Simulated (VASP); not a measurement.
# B3P (P1) in VASP: relaxation of cell and atoms with PBE

Aim: the relaxation of cell and atoms of B3P with PBE.

Everything below comes from runs of VASP 6.6.1. Logs are shortened: lines on timing, memory, paths and dates and some standing lists are left out, and cuts for length are marked.

## 1. The cell of the first run

The typed cell holds 8 atoms: a = 3.957 Å, b = 3.909 Å, c = 5.144 Å, α = 91.61°, β = 113.35°, γ = 89.13°.

## 2. Relaxation of cell and atoms, PBE

Contents of INCAR:

```
  PREC = Accurate
  ENCUT = 600
  EDIFF = 1E-6
  ISMEAR = 0
  SIGMA = 0.1
  LREAL = False
  LASPH = True
  NELM = 100
  ALGO = Normal
  ISIF = 3
  LWAVE = False
  LCHARG = False
  GGA = PE
  IBRION = 2
  NSW = 100
  EDIFFG = -0.015
```

Contents of KPOINTS:

```
Automatic mesh
0
Gamma
  6 6 6
```

Contents of POSCAR:

```
B3P
1.0
   -2.7768180360      2.8187735554      0.0255046774
    2.7430996993      2.7850552186      0.0480677957
    1.3697186793     -1.4703311215     -4.7357902325
B P
6 2
Direct
   -0.0205575765      0.4991579489     -0.0224493870
    0.4881875975      0.9968396059      0.0067653131
    0.5117305661      0.2698298794      0.5094766661
   -0.0279676055      0.7393603266      0.4902643141
    0.0006673918      0.2464735879      0.5048353668
    0.5031008432      0.7537991222      0.4974600774
    1.0398051992     -0.0068597450      1.0144428574
    0.5050335842      0.5013992741     -0.0007952079
```

Potentials or basis: VASP PAW PBE potentials, release 64 (B, P).

On the command line:

```bash
cat potpaw_PBE.64/B/POTCAR potpaw_PBE.64/P/POTCAR > POTCAR
mpirun -np 1 vasp_std > vasp.out
```

OUTCAR:

```text
PREC = Accurate
   ENCUT = 600
   EDIFF = 1E-6
   ISMEAR = 0
   LREAL = False
   LASPH = True
   NELM = 100
   ISIF = 3
   GGA = PE
   IBRION = 2
   NSW = 100
   EDIFFG = -0.015

 ion  position               nearest neighbor table
   1  0.979  0.499  0.978-   8 1.92   7 1.94   7 1.99   8 2.04
   2  0.488  0.997  0.007-   7 1.79   8 1.94   8 1.98   7 2.17
   3  0.512  0.270  0.509-   6 1.89   5 1.94   5 2.02   6 2.02
   4  0.972  0.739  0.490-   6 1.87   5 1.93   5 1.99   6 2.09
   5  0.001  0.246  0.505-   4 1.93   3 1.94   4 1.99   3 2.02
   6  0.503  0.754  0.497-   4 1.87   3 1.89   3 2.02   4 2.09
   7  0.040  0.993  0.014-   2 1.79   1 1.94   1 1.99   2 2.17   8 2.66   8 2.75   8 2.86   8 2.86

   8  0.505  0.501  0.999-   1 1.92   2 1.94   2 1.98   1 2.04   7 2.66   7 2.75   7 2.86   7 2.86

  LATTYP: Found a triclinic cell.
 ALAT       =     9.4043464790
 B/A-ratio  =     0.4157018176
 C/A-ratio  =     0.8015201563
 COS(alpha) =     0.0032632802
 COS(beta)  =     0.4763218080
 COS(gamma) =     0.8403996022

  Lattice vectors:

 A1 = (  -6.8932987553,  -4.2216680033,  -4.8064211465)
 A2 = (  -2.7430996993,  -2.7850552186,  -0.0480677957)
 A3 = (  -4.1839173927,   4.1672159893,  -4.6847808777)

Analysis of symmetry for initial positions (statically):
=====================================================================
 Subroutine PRICEL returns:
 Original cell was already a primitive cell.

 Routine SETGRP: Setting up the symmetry group for a
 triclinic supercell.

 Subroutine GETGRP returns: Found  1 space group operations
 (whereof  1 operations were pure point group operations)
 out of a pool of  2 trial point group operations.

The static configuration has the point symmetry C_1 .

Analysis of symmetry for dynamics (positions and initial velocities):
=====================================================================
 Subroutine PRICEL returns:
 Original cell was already a primitive cell.

 Routine SETGRP: Setting up the symmetry group for a
 triclinic supercell.

 Subroutine GETGRP returns: Found  1 space group operations
 (whereof  1 operations were pure point group operations)
 out of a pool of  2 trial point group operations.

The dynamic configuration has the point symmetry C_1 .

 Subroutine INISYM returns: Found  1 space group operations
 (whereof  1 operations are pure point group operations),
 and found     1 'primitive' translations

----------------------------------------------------------------------------------------

                                     Primitive cell

  volume of cell :      73.0318

  direct lattice vectors                    reciprocal lattice vectors
    -2.776818036  2.818773555  0.025504677    -0.179630797  0.178779420 -0.107460123
     2.743099699  2.785055219  0.048067796     0.182271539  0.179586046 -0.003038610
     1.369718679 -1.470331121 -4.735790233     0.000882633  0.002785600 -0.211767571

  length of vectors
     3.956874177  3.909403924  5.144483647     0.275276192  0.255897040  0.211787731

  position of ions in fractional coordinates (direct lattice)
     0.979442423  0.499157949  0.977550613
     0.488187598  0.996839606  0.006765313
     0.511730566  0.269829879  0.509476666
     0.972032394  0.739360327  0.490264314
     0.000667392  0.246473588  0.504835367
     0.503100843  0.753799122  0.497460077
     0.039805199  0.993140255  0.014442857
     0.505033584  0.501399274  0.999204792

  ion indices of the primitive-cell ions
   primitive index   ion index
                 1           1
                 2           2
                 3           3
                 4           4
                 5           5
                 6           6
                 7           7
                 8           8

----------------------------------------------------------------------------------------

 KPOINTS: Automatic mesh

Automatic generation of k-mesh.
 Grid dimensions read from file:
 generate k-points for:    6    6    6

 Generating k-lattice:

  Cartesian coordinates                     Fractional coordinates (reciprocal lattice)
    -0.029938466  0.029796570 -0.017910021     0.166666667  0.000000000  0.000000000
     0.030378590  0.029931008 -0.000506435    -0.000000000  0.166666667  0.000000000
     0.000147106  0.000464267 -0.035294595     0.000000000 -0.000000000  0.166666667

  Length of vectors
     0.045879365  0.042649507  0.035297955

  Shift w.r.t. Gamma in fractional coordinates (k-lattice)
     0.000000000  0.000000000  0.000000000

 Subroutine IBZKPT returns following result:
 ===========================================

 Found    112 irreducible k-points:

 Following reciprocal coordinates:
            Coordinates               Weight
  0.000000  0.000000  0.000000      1.000000
  0.166667 -0.000000 -0.000000      2.000000
  0.333333  0.000000  0.000000      2.000000
  0.500000 -0.000000  0.000000      1.000000
 -0.000000  0.166667  0.000000      2.000000
  0.166667  0.166667  0.000000      2.000000
[... 16 lines left out ...]
  0.333333  0.000000  0.166667      2.000000
  0.500000  0.000000  0.166667      2.000000
 [... further k-points ...]
   k-points           NKPTS =    112   k-points in BZ     NKDIM =    112   number of bands    NBANDS=     19
   number of dos      NEDOS =    301   number of ions     NIONS =      8
   total plane-waves  NPLWV =  43008
   dimension x,y,z NGX =    32 NGY =   32 NGZ =   42
   dimension x,y,z NGXF=    64 NGYF=   64 NGZF=   84
   ions per type =               6   2
   NGX,Y,Z   is equivalent  to a cutoff of  13.44, 13.61, 13.57 a.u.
   NGXF,Y,Z  is equivalent  to a cutoff of  26.89, 27.22, 27.14 a.u.
 SYSTEM =  unknown system
   PREC   = accura    normal or accurate (medium, high low for compatibility)
   ISTART =      0    job   : 0-new  1-cont  2-samecut
   ICHARG =      2    charge: 1-file 2-atom 10-const
   ISPIN  =      1    spin polarized calculation?
   LNONCOLLINEAR =      F non collinear calculations
   LSORBIT =      F    spin-orbit coupling
   LASPH  =      T    aspherical Exc in radial PAW
   ENCUT  =  600.0 eV  44.10 Ry    6.64 a.u.   7.90  7.81 10.27*2*pi/ulx,y,z
   NELM   =    100;   NELMIN=  2; NELMDL= -5     # of ELM steps
   EDIFF  = 0.1E-05   stopping-criterion for ELM
   LREAL  =      F    real-space projection
   EDIFFG = -.1E-01   stopping-criterion for IOM
   NSW    =    100    number of steps for IOM
   IBRION =      2    ionic relax: 0-MD 1-quasi-New 2-CG
   NFREE  =      1    steps in history (QN), initial steepest desc. (CG)
   ISIF   =      3    stress and relaxation
   ISYM   =      2    0-nonsym 1-usesym 2-fastsym
   POTIM  = 0.5000    time-step for ionic-motion
   TEBEG  =    0.0;   TEEND  =   0.0 temperature during run
   PSTRESS=    0.0 pullay stress
   NELECT =      28.0000    total number of electrons
   NUPDOWN=      -1.0000    fix difference up-down
   EMIN   =  10.00;   EMAX   =-10.00  energy-range for DOS
   EFERMI =   0.00;   METHOD = LEGACY
   ISMEAR =     0;   SIGMA  =   0.10  broadening in eV -4-tet -1-fermi 0-gaus
   EFERMI_NEDOS =   21; number of points for ismear=-14 and -15
   IALGO  =     38    algorithm
   IMIX   =      4    mixing-type and parameters
     AMIX     =   0.40;   BMIX     =  1.00
     AMIX_MAG =   1.60;   BMIX_MAG =  1.00
  volume/ion in A,a.u.               =       9.13        61.61
  Fermi-wavevector in a.u.,A,eV,Ry     =   1.189297  2.247445 19.244438  1.414426
  Thomas-Fermi vector in A             =   2.325407
   LORBIT       =      0    0 simple, 1 ext, 2 COOP (PROOUT), +10 PAW based schemes
   GGA     = PE    functional components
   LHFCALC =     F    Hartree Fock is set to
   AEXX    =    0.0000 exact exchange contribution
   IVDW    =     0    specifies the selected vdW correction
   LEPSILON=     F    determine dielectric tensor
   LRPA    =     F    only Hartree local field effects (RPA)
 conjugate gradient relaxation of ions
 non-spin polarized calculation
 Gauss-broadening in eV      SIGMA  =   0.10
  energy-cutoff  :      600.00
  volume of cell :       73.03
 maximum number of plane-waves:      2451
   NGX = 15   NGY = 15   NGZ = 21

--------------------------------------- Ionic step        1  -------------------------------------------

 number of electron      27.9999999 magnetization

 Free energy of the ion-electron system (eV)
  ---------------------------------------------------
  ext. energy  EPLUGINS =         0.00000000
  ---------------------------------------------------
  free energy    TOTEN  =       -39.64449673 eV

  energy without entropy =      -39.63011358  energy(sigma->0) =      -39.63730516

------------------------ aborting loop because EDIFF is reached ----------------------------------------

  FORCE on cell =-STRESS in cart. coord.  units (eV):
  Direction    XX          YY          ZZ          XY          YZ          ZX
  --------------------------------------------------------------------------------------
  -------------------------------------------------------------------------------------
  Total        3.9622081      5.0635905     -0.8354245     -1.9206699      1.2720046      0.3429345
  in kB       86.9232220    111.0854321    -18.3276065    -42.1358029     27.9053329      7.5233223
  external PRESSURE =      59.8936826 kB  Pullay stress =       0.0000000 kB
[... 107 lines left out ...]
  FREE ENERGIE OF THE ION-ELECTRON SYSTEM (eV)
  ---------------------------------------------------
  free  energy   TOTEN  =       -39.9146353681 eV

  energy  without entropy=      -39.8981730158  energy(sigma->0) =      -39.90640419

[... ionic steps 4 to 75 ...]

--------------------------------------- Ionic step       76  -------------------------------------------

 number of electron      28.0000000 magnetization

------------------------ aborting loop because EDIFF is reached ----------------------------------------
[... 79 lines left out ...]
--------------------------------------- Ionic step       78  -------------------------------------------

 number of electron      28.0000000 magnetization

 Free energy of the ion-electron system (eV)
  ---------------------------------------------------
  ext. energy  EPLUGINS =         0.00000000
  ---------------------------------------------------
  free energy    TOTEN  =       -49.65549793 eV

  energy without entropy =      -49.64947142  energy(sigma->0) =      -49.65248468

 E-fermi :   7.1917     XC(G=0): -11.5200

 val. band max:        7.1730675806   @ k =   0.1667   0.0000   0.1667
 cond. band min:       7.1957724091   @ k =   0.0000  -0.0000   0.5000
 fundamental gap:      0.0227048286
 Fermi energy:         7.1916546816

 k-point     1 :       0.0000    0.0000    0.0000
  band No.  band energies     occupation
      1      -8.5501      2.00000
      2      -5.3135      2.00000
      3      -3.0219      2.00000
      4      -1.8669      2.00000
      5      -0.8865      2.00000
      6       1.1879      2.00000
[... 505 lines left out ...]
      6       2.1834      2.00000
[... 11 lines left out ...]
     18      11.1873      0.00000
     19      12.2056      0.00000

 [... further k-points ...]
[... 5 lines left out ...]
  --------------------------------------------------------------------------------------
  -------------------------------------------------------------------------------------
  Total       -0.0048222     -0.0144821     -0.0066384     -0.0124903     -0.0076633      0.0066785
  in kB       -0.1066871     -0.3204050     -0.1468703     -0.2763386     -0.1695434      0.1477561
  external PRESSURE =      -0.1913208 kB  Pullay stress =       0.0000000 kB
[... 23 lines left out ...]
  FREE ENERGIE OF THE ION-ELECTRON SYSTEM (eV)
  ---------------------------------------------------
  free  energy   TOTEN  =       -49.6554979327 eV

  energy  without entropy=      -49.6494714174  energy(sigma->0) =      -49.65248468

 reached required accuracy - stopping structural energy minimisation
```

It took 68 min on 1 thread of Intel Xeon 6975P-C (Granite Rapids), shared host; peak memory 0.33 GiB.

Results:

```yaml
Free_energy: -49.6555 eV
Relaxed_volume: 9.05 Å³/atom
Relaxed_cell: a = 5.271 Å, b = 3.123 Å, c = 7.082 Å, α = 104.63°, β = 137.85°, γ = 90.10°
Space_group_after_relaxing_to_0.1_Å: P2_1 (No. 4)
Energy_gained_by_relaxing: 1251.4 meV/atom
Ionic_steps: 78
Pressure_after_relaxing: 0.0 GPa
Largest_force_after_relaxing: 0.009 eV/Å
Band_gap_on_the_k_mesh: zero (bands 14 and 15 overlap by 1.29 eV)
```

Forces in eV/Å, atoms in the order of the input:
```
B   -0.002  0.007  0.002
B    0.001  0.002  0.001
B   -0.002 -0.003  0.003
B   -0.001  0.000 -0.003
B    0.002 -0.001 -0.009
B    0.003 -0.008 -0.004
P    0.000  0.002  0.003
P    0.000  0.001  0.005
```

Step by step:
```csv
step,energy change (eV),largest force (eV/Å),pressure (GPa),volume (Å³)
1,0.0000,2.5474,5.99,73.03
3,-0.2701,0.6435,-3.36,75.37
5,-0.4089,3.0875,8.97,69.37
7,-0.5413,1.2842,2.89,71.53
9,-1.1953,2.1949,2.94,68.96
11,-1.4654,2.7596,5.32,67.34
13,-1.5135,3.0224,7.47,66.50
15,-1.6652,2.7088,8.25,66.20
17,-2.0425,1.9043,3.38,67.31
19,-2.7482,1.5946,-8.99,72.24
21,-3.2379,1.7660,0.10,68.99
23,-3.2750,1.8909,4.31,67.80
25,-3.7756,1.0327,5.38,66.86
27,-3.9859,0.8364,0.12,68.35
29,-4.2610,0.9829,-4.19,69.98
31,-4.9894,1.2221,1.56,69.17
33,-5.4603,2.5602,10.62,67.82
35,-6.0273,1.8393,6.82,69.64
37,-6.2341,1.4982,2.65,70.96
39,-6.5704,1.4760,-3.74,72.97
41,-6.7949,5.6479,8.31,70.94
43,-7.2610,1.6944,1.86,71.65
45,-7.4826,3.1641,2.81,71.68
47,-7.9843,1.7373,-2.04,72.90
49,-8.4609,1.8994,1.10,71.86
51,-8.5664,2.2002,3.52,71.30
53,-8.8953,1.3604,2.25,72.01
55,-9.1410,1.0687,-3.14,73.97
57,-9.3816,1.2575,2.18,72.35
59,-9.5644,1.2505,1.18,72.79
61,-9.7720,0.9059,-3.23,73.95
63,-9.9115,0.5566,1.70,71.79
65,-9.9747,0.3822,0.84,72.12
67,-9.9940,0.2097,-1.01,72.76
69,-10.0042,0.1645,0.56,72.19
71,-10.0089,0.1099,0.09,72.35
73,-10.0103,0.0632,-0.14,72.46
75,-10.0108,0.0373,0.03,72.40
77,-10.0110,0.0214,0.02,72.40
78,-10.0110,0.0094,-0.02,72.42
```

Final structure:
```
B P
1.0
    -3.78759    3.40694    1.35210
     2.17520    2.09915    0.78312
     2.47728   -3.02486   -5.90486
B P
6 2
Direct
  0.80639 0.32200 0.87132
  0.56389 0.92797 0.12903
  0.40623 0.36565 0.48919
  0.92820 0.88414 0.51094
  0.03300 0.36750 0.45248
  0.62788 0.88277 0.54723
  0.16159 0.93906 0.09434
  0.47281 0.31091 0.90546
```

Levels at points of the mesh, in eV from the Fermi level:
| k point | band 10 | band 11 | band 12 | band 13 | band 14 | band 15 | band 16 | band 17 | band 18 | band 19 |
| --- | --- | --- | --- | --- | --- | --- | --- | --- | --- | --- |
| (0.00, 0.00, 0.00) | -2.72 | -2.25 | -1.16 | -0.21 | 0.31 | 1.72 | 2.76 | 3.67 | 4.11 | 4.74 |
| (0.50, 0.00, 0.00) | -2.67 | -1.83 | -1.83 | -1.35 | -1.34 | 1.41 | 1.42 | 3.83 | 3.85 | 5.38 |
| (0.00, 0.50, 0.00) | -5.35 | -3.67 | -3.52 | -1.61 | -0.77 | 1.26 | 3.50 | 4.18 | 4.74 | 5.25 |
| (0.50, 0.50, 0.00) | -3.12 | -2.73 | -2.70 | -2.12 | -2.09 | -0.45 | -0.42 | 3.68 | 3.70 | 5.23 |
| (0.00, 0.00, 0.50) | -1.24 | -0.65 | -0.45 | -0.34 | 0.00 | 1.11 | 2.33 | 2.73 | 4.48 | 4.94 |
| (0.50, 0.00, 0.50) | -2.60 | -1.97 | -1.94 | -0.93 | -0.89 | 2.87 | 2.87 | 3.67 | 3.69 | 4.14 |
| (0.00, 0.50, 0.50) | -4.45 | -3.42 | -2.94 | -2.23 | -2.05 | -0.68 | 0.89 | 3.86 | 4.04 | 6.64 |
| (0.50, 0.50, 0.50) | -3.78 | -2.38 | -2.36 | -1.10 | -1.06 | 1.80 | 1.81 | 3.01 | 3.01 | 4.62 |

Caveat: a cell axis changed by over 15 % at a fixed basis, so the end point is rough.

The gap in the log of VASP goes by the Fermi energy; the results here count the filled bands.